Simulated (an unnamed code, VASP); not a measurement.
**Two plane-wave programs on TaOF**

```xyz
3
Lattice="3.5913 0.0000 0.0000 -1.7956 3.1101 0.0000 0.0000 0.0000 2.8971" Properties=species:S:1:pos:R:3 pbc="T T T"
Ta    0.0000    0.0000    1.4486
O     1.7956    1.0367    1.4486
F     0.0000    2.0734    0.0000
```

Change from the starting cell: species swapped into the TaBeB type (P-6m2, No. 187).

Alike in both runs: functional PBE; k mesh 12 × 12 × 16; occupations gaussian, width 0.1 eV; no spin polarisation.

The unnamed code relaxed the structure, and its values are those at the end. VASP's run is a single point on that final structure, the one shown.

|  | VASP | unnamed code |
| --- | --- | --- |
| version | VASP 6.6.1 | unnamed code |
| potentials or method | VASP PAW PBE potentials, release 64 (Ta_pv, O, F) | scalar-relativistic, plane waves, PAW |
| plane-wave cutoff (eV) | 520 | 420 |
| valence electrons in the cell | 24 | 26 |

VASP gave:

```
gap on the k mesh at the Fermi level (eV) : none
pressure (GPa)                            : 0.2
```

Q: Which values does the unnamed code return?

A: gap on the k mesh at the Fermi level (eV): none; pressure (GPa): 0.0.

A gap of «none» marks a metal or a gap that the smearing closes. The functional is the same, so the differences come from potentials, cutoffs and numerics. VASP's potentials hold 24 valence electrons a cell and the unnamed code's 26, so a difference there can come from the potentials and not from the codes.

Spin-orbit coupling is off throughout.

Run times:

- unnamed code: 39 s of wall time on 1 thread of an Intel Xeon 6975P-C (Granite Rapids), started by `dft run input.yaml --threads 1 --pin off --max-ram 2560MiB --backend cpu --events-out ev --progress --plain --runs-dir out`.

Each time is that of a single run on a host shared with other jobs, which can slow it. The unnamed code's time covers its whole relaxation, of 7 steps. The unnamed code was a development build.
